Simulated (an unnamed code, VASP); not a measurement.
Two plane-wave programs on Ca2Nb2O5

```
Ca Nb O
1.0
     4.03605    0.00000    0.00000
     0.00000    4.03605    0.00000
     0.00000    0.00000    7.35446
Ca Nb O
2 2 5
Direct
  0.50000 0.50000 0.00000
  0.50000 0.50000 0.50000
  0.00000 0.00000 0.71449
  0.00000 0.00000 0.28551
  0.50000 0.00000 0.71848
  0.50000 0.00000 0.28152
  0.00000 0.50000 0.71848
  0.00000 0.50000 0.28152
  0.00000 0.00000 0.00000
```

Change from the starting cell: ordered vacancies on the anion sites of perovskite (P4/mmm, No. 123).

Alike in both runs: functional PBE; k mesh 10 × 10 × 6; occupations gaussian, width 0.1 eV; no spin polarisation.

The unnamed code relaxed the structure, and its values are those at the end. VASP's run is a single point on that final structure, the one shown.

```csv
,VASP,unnamed code
version,VASP 6.6.1,unnamed code
potentials or method,"VASP PAW PBE potentials, release 64 (Ca_sv, Nb_sv, O)","scalar-relativistic, plane waves, PAW"
plane-wave cutoff (eV),520,420
valence electrons in the cell,76,76
```

VASP gave:

- gap on the k mesh at the Fermi level (eV): none
- pressure (GPa): -0.1
- rms of the force components (eV/Å): 0.004

Question: What did the unnamed code give for the same quantities?

Answer: gap on the k mesh at the Fermi level (eV): none; pressure (GPa): 0.0; rms of the force components (eV/Å): 0.000.

A gap of «none» marks a metal or a gap that the smearing closes.

Run times:

- unnamed code: 7.9 min of wall time on 1 thread of an Intel Xeon at 2.5 GHz (Skylake/Cascade Lake), started by `dft run input.yaml --threads 1 --pin off --max-ram 2560MiB --backend cpu --events-out ev --progress --plain --runs-dir out`.

Each run was timed once on a shared host, so it is rough. The unnamed code's time covers its whole relaxation, of 8 steps. The unnamed code was a development build. These times show the scale of the cost.
